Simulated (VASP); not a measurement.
Write the native input for VASP 6.6.1 that does the following.

* Task: single point
* Functional: LDA
* Potentials or basis: VASP PAW LDA potentials, release 64 (Ga_d, As)
* Cutoff: 520 eV
* k mesh: 7 × 5 × 1
* Occupations: fermi-dirac, width 0.02 eV
* Spin: no spin polarisation
* Dipole correction: no
* Further INCAR settings: ALGO = Normal; EDIFF = 1e-07; NBANDS = 36

The structure of GaAs (GaAs (110), 3 layers) lies in POSCAR:

```
GaAs
1.0
    3.9619516307      0.0000000000      0.0000000000
    0.0000000000      5.6030457296      0.0000000000
    0.0000000000      0.0000000000     19.9620000000
Ga As
3 3
Direct
    0.2500000000      0.0875717740      0.4194812348
    0.7500000000      0.6726474701      0.4999953052
    0.2500000000      0.0875806441      0.5805270258
    0.7500000000      0.8697087613      0.3890043635
    0.2500000000      0.4127810378      0.5000029257
    0.7500000000      0.8697103127      0.6109891450
```

One way to write it, as run:

INCAR

```
SYSTEM = GaAs
PREC = Accurate
ENCUT = 520
EDIFF = 1E-7
ISMEAR = -1
SIGMA = 0.02
LREAL = .FALSE.
LASPH = .TRUE.
NELM = 60
ALGO = Normal
ISIF = 2
LWAVE = .FALSE.
LCHARG = .FALSE.
NBANDS = 36
```

KPOINTS

```
Automatic mesh
0
G
  7 5 1
  0 0 0
```

Potentials or basis: VASP PAW LDA potentials, release 64 (Ga_d, As).

Run with:

```bash
$ cat potpaw_LDA.64/Ga_d/POTCAR potpaw_LDA.64/As/POTCAR > POTCAR
$ mpirun -np 1 vasp_std > vasp.out
```

It gave:

```yaml
Largest_force: 0.049 eV/Å
Band_gap_on_the_k_mesh: 0.23 eV, indirect (least direct gap 0.93 eV)
```

Run time: 8 min on 1 thread of AMD EPYC 7R13 (shared host), peak memory 0.4 GiB.
